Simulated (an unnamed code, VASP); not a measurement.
# Zn2CdSe3 in VASP and in the unnamed code

The input INCAR:

```
SYSTEM = Zn2CdSe3
ALGO = Normal
EDIFF = 1E-7
EDIFFG = -0.01
ENCUT = 500
GGA = PE
GGA_COMPAT = .FALSE.
IBRION = 2
ISIF = 3
ISMEAR = 0
LASPH = .TRUE.
LCHARG = .FALSE.
LREAL = .FALSE.
LWAVE = .FALSE.
NELM = 120
NELMIN = 4
NSW = 100
PREC = Accurate
SIGMA = 0.02
```

File KPOINTS:

```
k-points
0
G
  6 6 2
  0 0 0
```

Contents of POSCAR:

```
Zn2CdSe3
1.0
    4.1484554000      0.0000000000      0.0000000000
   -2.0742277000      3.5926678000      0.0000000000
    0.0000000000      0.0000000000     20.5700491000
Zn Cd Se
4 2 6
Direct
    0.3333333000      0.6666667000      0.9976820000
    0.3333333000      0.6666667000      0.3387040000
    0.6666667000      0.3333333000      0.4976820000
    0.6666667000      0.3333333000      0.8387040000
    0.3333333000      0.6666667000      0.6705410000
    0.6666667000      0.3333333000      0.1705410000
    0.3333333000      0.6666667000      0.1181550000
    0.3333333000      0.6666667000      0.4596600000
    0.3333333000      0.6666667000      0.8002580000
    0.6666667000      0.3333333000      0.3002580000
    0.6666667000      0.3333333000      0.6181550000
    0.6666667000      0.3333333000      0.9596600000
```

Input for the unnamed code:

```yaml
crystal:
  lattice:
    - [4.1484554, 0.0, 0.0]
    - [-2.0742277, 3.5926678, 0.0]
    - [0.0, 0.0, 20.5700491]
  atoms:
    - { symbol: Zn, position: [0.3333333, 0.6666667, 0.997682] }
    - { symbol: Zn, position: [0.3333333, 0.6666667, 0.338704] }
    - { symbol: Zn, position: [0.6666667, 0.3333333, 0.497682] }
    - { symbol: Zn, position: [0.6666667, 0.3333333, 0.838704] }
    - { symbol: Cd, position: [0.3333333, 0.6666667, 0.670541] }
    - { symbol: Cd, position: [0.6666667, 0.3333333, 0.170541] }
    - { symbol: Se, position: [0.3333333, 0.6666667, 0.118155] }
    - { symbol: Se, position: [0.3333333, 0.6666667, 0.45966] }
    - { symbol: Se, position: [0.3333333, 0.6666667, 0.800258] }
    - { symbol: Se, position: [0.6666667, 0.3333333, 0.300258] }
    - { symbol: Se, position: [0.6666667, 0.3333333, 0.618155] }
    - { symbol: Se, position: [0.6666667, 0.3333333, 0.95966] }
basis:
  ecutwfc: 420
kpoints:
  mp_grid: { grid: [6, 6, 2] }
hamiltonian:
  xc: pbe
scf:
  occupations: { method: gaussian, width: 0.02 }
output:
  forces: true
  stress: true
  eigenvalues: true
relax:
  adjacent_minimum: "off"
  f_tol: 0.01
  max_steps: 80
  cell: { stress_tol: 0.05 }
```

Alike in both runs: task relaxation of cell and atoms; functional PBE; k mesh 6 × 6 × 2; occupations gaussian, width 0.02 eV; no spin polarisation.

```csv
,VASP,unnamed code
version,VASP 6.6.1,unnamed code
potentials or method,"VASP PAW PBE potentials, release 64 (Zn, Cd, Se)","scalar-relativistic, plane waves, PAW"
plane-wave cutoff (eV),500,420
valence electrons in the cell,108,184
```

|  | VASP | unnamed code | unnamed code less VASP |
| --- | --- | --- | --- |
| gap on the k mesh at the Fermi level, each at its own relaxed structure (eV) | 0.71 | 0.73 | +0.023 |
| relaxed volume (Å³/atom) | 25.69 | 25.55 | -0.139 |
| relaxed length of the cell vector where the two differ most in proportion (Å) | 20.610 | 20.570 | -0.0400 |

VASP's potentials hold 108 valence electrons a cell and the unnamed code's 184, so a difference there can come from the potentials and not from the codes.

How long it took:

|  | VASP | unnamed code |
| --- | --- | --- |
| wall time | not given | 20 s |
| run on | 1 core | 4 threads |
| processor | Intel Xeon 6975P-C (Granite Rapids) | Intel Xeon Platinum 8375C (Ice Lake) |
| launch command | `mpirun -np 1 vasp_std > vasp.out` | `dft run input.yaml --threads 4 --pin off --max-ram 8192MiB --backend cpu --events-out ev --progress --plain --runs-dir out` |

Each time is that of a single run on a shared host, so it is rough. The unnamed code's time covers its whole relaxation, of 2 steps. The unnamed code was a development build.
